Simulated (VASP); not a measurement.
Here is a VASP 6.6.1 calculation.

Contents of INCAR:

```
SYSTEM = K3SbI
  PREC = Accurate
  ENCUT = 500
  EDIFF = 1E-6
  ISMEAR = 0
  SIGMA = 0.1
  LREAL = .FALSE.
  LASPH = .TRUE.
  NELM = 120
  ALGO = Normal
  ISIF = 2
  LWAVE = .FALSE.
  LCHARG = .TRUE.
  GGA = PE
  LELF = .TRUE.
  LVHAR = .TRUE.
  NBANDS = 28
  GGA_COMPAT = .FALSE.
```

The input KPOINTS:

```
regular mesh
0
G
  4 4 4
  0 0 0
```

The input POSCAR:

```
K3SbI
1.0
    5.3039577400      0.0000000000      0.0000000000
    0.0000000000      5.3039577400      0.0000000000
    0.0000000000      0.0000000000      5.3039577400
K Sb I
3 1 1
Direct
    0.5000000000      0.5000000000      0.0000000000
    0.0000000000      0.5000000000      0.5000000000
    0.5000000000      0.0000000000      0.5000000000
    0.5000000000      0.5000000000      0.5000000000
    0.0000000000      0.0000000000      0.0000000000
```

Potentials or basis: VASP PAW PBE potentials, release 64 (K_sv, Sb, I).

The run is started by

```sh
$ cat potpaw_PBE.64/K_sv/POTCAR potpaw_PBE.64/Sb/POTCAR potpaw_PBE.64/I/POTCAR > POTCAR
$ mpirun -np 1 vasp_std > vasp.out
```

(1) What does it give for the pressure?

(2) Estimate the band gap on the k mesh.

## Answers

(1) 21.6 GPa.

(2) zero (an odd number of electrons rules out a gap without spin polarisation).

Caveat: the cell stands under pressure; spin-orbit coupling is left out, which moves the levels of the heavy elements.

The PBE single point behind this (5 atoms in its input) needed 53 s of wall time on one MPI rank of Intel Xeon 8481C. The host was shared, so the time is rough.
